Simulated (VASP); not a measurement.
# Ru2W (P6/mmm) in VASP: single point with PBE

Aim: the single point of Ru2W with PBE.

Program: VASP 6.6.1. These are calculated values, not measurements. Logs are shortened: lines on timing, memory, paths and dates and some standing lists are left out, and cuts for length are marked.

**1. The cell of the first run**

Symmetry: P6/mmm, No. 191, hexagonal system. Conventional cell: a = 3.478 Å, b = 3.478 Å, c = 3.755 Å, α = 90.00°, β = 90.00°, γ = 120.00°. Ru (site symmetry -6m2) has 3 Ru at 2.01 Å and 6 W at 2.75 Å within 2.8 Å. Within 3.6 Å of W (site symmetry 6/mmm) lie 12 Ru at 2.75 Å and 6 W at 3.48 Å.

**2. Single point, PBE**

The input, INCAR:

```
SYSTEM = Ru2W
ALGO = Normal
EDIFF = 1E-6
ENCUT = 500
GGA = PE
GGA_COMPAT = .False.
ISIF = 2
ISMEAR = 0
LASPH = .True.
LCHARG = .False.
LREAL = .False.
LWAVE = .False.
NBANDS = 28
NELM = 120
PREC = Accurate
SIGMA = 0.1
```

The input, KPOINTS:

```
k-points
0
Gamma
  6 6 6
  0 0 0
```

The input, POSCAR:

```
Ru2W
1.0
    3.4778152694      0.0000000000      0.0000000000
   -1.7389076347      3.0118763730      0.0000000000
    0.0000000000      0.0000000000      3.7551161547
Ru W
2 1
Direct
    0.3333333333      0.6666666667      0.5000000000
    0.6666666667      0.3333333333      0.5000000000
    0.0000000000      0.0000000000      0.0000000000
```

Potentials or basis: VASP PAW PBE potentials, release 64 (Ru_pv, W_sv).

Started as:

```sh
$ cat potpaw_PBE.64/Ru_pv/POTCAR potpaw_PBE.64/W_sv/POTCAR > POTCAR
$ mpirun -np 1 vasp_std > vasp.out
```

OUTCAR:

```text
SYSTEM = Ru2W
   EDIFF = 1E-6
   ENCUT = 500
   GGA = PE
   ISIF = 2
   ISMEAR = 0
   LASPH = .True.
   LREAL = .False.
   NELM = 120
   PREC = Accurate

 ion  position               nearest neighbor table
   1  0.333  0.667  0.500-   2 2.01   2 2.01   2 2.01   3 2.75   3 2.75   3 2.75   3 2.75   3 2.75
                             3 2.75
   2  0.667  0.333  0.500-   1 2.01   1 2.01   1 2.01   3 2.75   3 2.75   3 2.75   3 2.75   3 2.75
                             3 2.75
   3  0.000  0.000  0.000-   1 2.75   2 2.75   1 2.75   2 2.75   2 2.75   2 2.75   1 2.75   1 2.75
                             2 2.75   2 2.75   1 2.75   1 2.75

  LATTYP: Found a hexagonal cell.
 ALAT       =     3.4778152694
 C/A-ratio  =     1.0797342193

  Lattice vectors:

 A1 = (   3.4778152694,   0.0000000000,   0.0000000000)
 A2 = (  -1.7389076347,   3.0118763730,   0.0000000000)
 A3 = (   0.0000000000,   0.0000000000,   3.7551161547)

Analysis of symmetry for initial positions (statically):
=====================================================================
 Subroutine PRICEL returns:
 Original cell was already a primitive cell.

 Routine SETGRP: Setting up the symmetry group for a
 hexagonal supercell.

 Subroutine GETGRP returns: Found 24 space group operations
 (whereof 24 operations were pure point group operations)
 out of a pool of 24 trial point group operations.

The static configuration has the point symmetry D_6h.

Analysis of symmetry for dynamics (positions and initial velocities):
=====================================================================
 Subroutine PRICEL returns:
 Original cell was already a primitive cell.

 Routine SETGRP: Setting up the symmetry group for a
 hexagonal supercell.

 Subroutine GETGRP returns: Found 24 space group operations
 (whereof 24 operations were pure point group operations)
 out of a pool of 24 trial point group operations.

The dynamic configuration has the point symmetry D_6h.

 Subroutine INISYM returns: Found 24 space group operations
 (whereof 24 operations are pure point group operations),
 and found     1 'primitive' translations

----------------------------------------------------------------------------------------

                                     Primitive cell

  volume of cell :      39.3339

  direct lattice vectors                    reciprocal lattice vectors
     3.477815269  0.000000000  0.000000000     0.287536836  0.166009470  0.000000000
    -1.738907635  3.011876373  0.000000000     0.000000000  0.332018940  0.000000000
     0.000000000  0.000000000  3.755116155     0.000000000  0.000000000  0.266303347

  length of vectors
     3.477815269  3.477815269  3.755116155     0.332018940  0.332018940  0.266303347

  position of ions in fractional coordinates (direct lattice)
     0.333333333  0.666666667  0.500000000
     0.666666667  0.333333333  0.500000000
     0.000000000  0.000000000  0.000000000

  ion indices of the primitive-cell ions
   primitive index   ion index
                 1           1
                 2           2
                 3           3

----------------------------------------------------------------------------------------

 KPOINTS: k-points

Automatic generation of k-mesh.
 Grid dimensions read from file:
 generate k-points for:    6    6    6

 Generating k-lattice:

  Cartesian coordinates                     Fractional coordinates (reciprocal lattice)
     0.047922806  0.027668245  0.000000000     0.166666667  0.000000000  0.000000000
     0.000000000  0.055336490  0.000000000     0.000000000  0.166666667  0.000000000
     0.000000000  0.000000000  0.044383891     0.000000000  0.000000000  0.166666667

  Length of vectors
     0.055336490  0.055336490  0.044383891

  Shift w.r.t. Gamma in fractional coordinates (k-lattice)
     0.000000000  0.000000000  0.000000000

 Subroutine IBZKPT returns following result:
 ===========================================

 Found     28 irreducible k-points:

 Following reciprocal coordinates:
            Coordinates               Weight
  0.000000  0.000000  0.000000      1.000000
  0.166667  0.000000  0.000000      6.000000
  0.333333  0.000000  0.000000      6.000000
  0.500000  0.000000  0.000000      3.000000
  0.166667  0.166667  0.000000      6.000000
  0.333333  0.166667  0.000000     12.000000
[... 16 lines left out ...]
  0.166667  0.000000  0.500000      6.000000
  0.333333  0.000000  0.500000      6.000000
 [... further k-points ...]
   k-points           NKPTS =     28   k-points in BZ     NKDIM =     28   number of bands    NBANDS=     28
   number of dos      NEDOS =    301   number of ions     NIONS =      3
   total plane-waves  NPLWV =  21952
   dimension x,y,z NGX =    28 NGY =   28 NGZ =   28
   dimension x,y,z NGXF=    56 NGYF=   56 NGZF=   56
   ions per type =               2   1
   NGX,Y,Z   is equivalent  to a cutoff of  13.38, 13.38, 12.40 a.u.
   NGXF,Y,Z  is equivalent  to a cutoff of  26.77, 26.77, 24.79 a.u.
 SYSTEM =  Ru2W
   PREC   = accura    normal or accurate (medium, high low for compatibility)
   ISTART =      0    job   : 0-new  1-cont  2-samecut
   ICHARG =      2    charge: 1-file 2-atom 10-const
   ISPIN  =      1    spin polarized calculation?
   LNONCOLLINEAR =      F non collinear calculations
   LSORBIT =      F    spin-orbit coupling
   LASPH  =      T    aspherical Exc in radial PAW
   ENCUT  =  500.0 eV  36.75 Ry    6.06 a.u.   6.34  6.34  6.85*2*pi/ulx,y,z
   NELM   =    120;   NELMIN=  2; NELMDL= -5     # of ELM steps
   EDIFF  = 0.1E-05   stopping-criterion for ELM
   LREAL  =      F    real-space projection
   EDIFFG = 0.1E-04   stopping-criterion for IOM
   NSW    =      0    number of steps for IOM
   IBRION =     -1    ionic relax: 0-MD 1-quasi-New 2-CG
   NFREE  =      0    steps in history (QN), initial steepest desc. (CG)
   ISIF   =      2    stress and relaxation
   ISYM   =      2    0-nonsym 1-usesym 2-fastsym
   POTIM  = 0.5000    time-step for ionic-motion
   TEBEG  =    0.0;   TEEND  =   0.0 temperature during run
   PSTRESS=    0.0 pullay stress
   NELECT =      42.0000    total number of electrons
   NUPDOWN=      -1.0000    fix difference up-down
   EMIN   =  10.00;   EMAX   =-10.00  energy-range for DOS
   EFERMI =   0.00;   METHOD = LEGACY
   ISMEAR =     0;   SIGMA  =   0.10  broadening in eV -4-tet -1-fermi 0-gaus
   EFERMI_NEDOS =   21; number of points for ismear=-14 and -15
   IALGO  =     38    algorithm
   IMIX   =      4    mixing-type and parameters
     AMIX     =   0.40;   BMIX     =  1.00
     AMIX_MAG =   1.60;   BMIX_MAG =  1.00
  volume/ion in A,a.u.               =      13.11        88.48
  Fermi-wavevector in a.u.,A,eV,Ry     =   1.673281  3.162043 38.094541  2.799870
  Thomas-Fermi vector in A             =   2.758280
   LORBIT       =      0    0 simple, 1 ext, 2 COOP (PROOUT), +10 PAW based schemes
   GGA     = PE    functional components
   LHFCALC =     F    Hartree Fock is set to
   AEXX    =    0.0000 exact exchange contribution
   IVDW    =     0    specifies the selected vdW correction
   LEPSILON=     F    determine dielectric tensor
   LRPA    =     F    only Hartree local field effects (RPA)
 non-spin polarized calculation
 Gauss-broadening in eV      SIGMA  =   0.10
  energy-cutoff  :      500.00
  volume of cell :       39.33
 maximum number of plane-waves:      1010
 NGX is ok and might be reduce to    28

 number of electron      42.0000002 magnetization

 Free energy of the ion-electron system (eV)
  ---------------------------------------------------
  ext. energy  EPLUGINS =         0.00000000
  ---------------------------------------------------
  free energy    TOTEN  =       -22.18891597 eV

  energy without entropy =      -22.17713442  energy(sigma->0) =      -22.18302520

 E-fermi :  14.4203     XC(G=0): -14.2905

 val. band max:       14.4051486878   @ k =   0.3333   0.0000   0.5000
 cond. band min:      14.4487066679   @ k =   0.5000   0.0000   0.1667
 fundamental gap:      0.0435579801
 Fermi energy:        14.4203057310

 k-point     1 :       0.0000    0.0000    0.0000
  band No.  band energies     occupation
      1     -59.8061      2.00000
      2     -31.9532      2.00000
      3     -31.9532      2.00000
      4     -30.0449      2.00000
      5     -28.6956      2.00000
      6     -28.0986      2.00000
[... 20 lines left out ...]
     27      18.4727      0.00000
     28      24.4530      0.00000

 k-point     2 :       0.1667    0.0000    0.0000
  band No.  band energies     occupation
      1     -59.8052      2.00000
      2     -32.0476      2.00000
      3     -31.7710      2.00000
      4     -29.9642      2.00000
      5     -28.7772      2.00000
      6     -28.2627      2.00000
[... 20 lines left out ...]
     27      21.6211      0.00000
     28      24.4392      0.00000

 k-point     3 :       0.3333    0.0000    0.0000
  band No.  band energies     occupation
      1     -59.8033      2.00000
      2     -32.2202      2.00000
      3     -31.3369      2.00000
      4     -29.7562      2.00000
      5     -28.9864      2.00000
      6     -28.6665      2.00000
[... 20 lines left out ...]
     27      20.7566      0.00000
     28      22.1437      0.00000

 k-point     4 :       0.5000    0.0000    0.0000
  band No.  band energies     occupation
      1     -59.8023      2.00000
      2     -32.2999      2.00000
      3     -31.0573      2.00000
      4     -29.5880      2.00000
      5     -29.1549      2.00000
      6     -28.9338      2.00000
[... 20 lines left out ...]
     27      18.9180      0.00000
     28      19.5229      0.00000

 k-point     5 :       0.1667    0.1667    0.0000
  band No.  band energies     occupation
      1     -59.8037      2.00000
      2     -32.2134      2.00000
      3     -31.4007      2.00000
      4     -29.8176      2.00000
      5     -28.9247      2.00000
      6     -28.6190      2.00000
[... 20 lines left out ...]
     27      21.3845      0.00000
     28      23.2794      0.00000

 k-point     6 :       0.3333    0.1667    0.0000
  band No.  band energies     occupation
      1     -59.8023      2.00000
      2     -32.3773      2.00000
      3     -30.8465      2.00000
      4     -29.5913      2.00000
      5     -29.1675      2.00000
      6     -29.1509      2.00000
[... 463 lines left out ...]
      5     -29.3959      2.00000
      6     -29.3959      2.00000
[... 20 lines left out ...]
     27      20.5915      0.00000
     28      20.5915      0.00000

 k-point    22 :       0.0000    0.0000    0.5000
  band No.  band energies     occupation
      1     -59.8062      2.00000
      2     -31.9514      2.00000
      3     -31.9514      2.00000
      4     -30.0235      2.00000
      5     -28.7052      2.00000
      6     -28.0840      2.00000
[... 20 lines left out ...]
     27      16.8652      0.00000
     28      23.7459      0.00000

 k-point    23 :       0.1667    0.0000    0.5000
  band No.  band energies     occupation
      1     -59.8051      2.00000
      2     -32.0440      2.00000
      3     -31.7685      2.00000
      4     -29.9570      2.00000
      5     -28.7881      2.00000
      6     -28.2680      2.00000
[... 20 lines left out ...]
     27      17.1667      0.00000
     28      24.7447      0.00000

 k-point    24 :       0.3333    0.0000    0.5000
  band No.  band energies     occupation
      1     -59.8027      2.00000
      2     -32.2137      2.00000
      3     -31.3434      2.00000
      4     -29.7796      2.00000
      5     -28.9998      2.00000
      6     -28.6795      2.00000
[... 20 lines left out ...]
     27      17.6339      0.00000
     28      22.2186      0.00000

 [... further k-points ...]
[... 5 lines left out ...]
  --------------------------------------------------------------------------------------
  -------------------------------------------------------------------------------------
  Total       47.0117405     47.0117405      6.9473325     -0.0000000     -0.0000000      0.0000000
  in kB     1914.9166979   1914.9166979    282.9838415     -0.0000000     -0.0000000      0.0000000
  external PRESSURE =    1370.9390791 kB  Pullay stress =       0.0000000 kB

 VOLUME and BASIS-vectors are now :
 -----------------------------------------------------------------------------
  energy-cutoff  :      500.00
  volume of cell :       39.33
      direct lattice vectors                 reciprocal lattice vectors
     3.477815269  0.000000000  0.000000000     0.287536836  0.166009470  0.000000000
    -1.738907635  3.011876373  0.000000000     0.000000000  0.332018940  0.000000000
     0.000000000  0.000000000  3.755116155     0.000000000  0.000000000  0.266303347

 POSITION                                       TOTAL-FORCE (eV/Angst)
 -----------------------------------------------------------------------------------
     -0.00000      2.00792      1.87756        -0.000000      0.000000      0.000000
      1.73891      1.00396      1.87756         0.000000      0.000000      0.000000
      0.00000      0.00000      0.00000        -0.000000      0.000000      0.000000
 -----------------------------------------------------------------------------------
    total drift:                               -0.000000      0.000000     -0.000000

  FREE ENERGIE OF THE ION-ELECTRON SYSTEM (eV)
  ---------------------------------------------------
  free  energy   TOTEN  =       -22.1889159736 eV

  energy  without entropy=      -22.1771344231  energy(sigma->0) =      -22.18302520
```

Run time: 32 s. Hardware: 1 thread of Intel Xeon 8481C, shared host; peak memory 0.17 GiB.

Results:

* Free energy: -22.1889 eV
* Pressure: 137.1 GPa
* Band gap on the k mesh: zero (bands 21 and 22 overlap by 2.61 eV)

Levels at points of the mesh, in eV from the Fermi level:
| k point | band 17 | band 18 | band 19 | band 20 | band 21 | band 22 | band 23 | band 24 | band 25 | band 26 |
| --- | --- | --- | --- | --- | --- | --- | --- | --- | --- | --- |
| (0.00, 0.00, 0.00) | -3.15 | -3.15 | -2.96 | -2.96 | -1.28 | -1.28 | -0.58 | -0.11 | 3.27 | 4.05 |
| (0.50, 0.00, 0.00) | -4.01 | -3.53 | -3.03 | 0.29 | 1.21 | 1.78 | 1.84 | 2.23 | 3.06 | 3.12 |
| (0.00, 0.00, 0.50) | -3.57 | -2.76 | -2.76 | -0.70 | -0.70 | -0.05 | 0.71 | 1.28 | 1.28 | 2.44 |
| (0.50, 0.00, 0.50) | -3.21 | -2.50 | -1.49 | -0.73 | -0.46 | 0.43 | 1.39 | 1.77 | 2.07 | 3.05 |

Caveat: atoms lie so close that the PAW spheres overlap strongly, which falsifies energies and pressures; the stress differs along the axes, from 28 to 191 GPa; spin-orbit coupling is left out, which moves the levels of the heavy elements.

The gap in the log of VASP goes by the Fermi energy; the results here count the filled bands.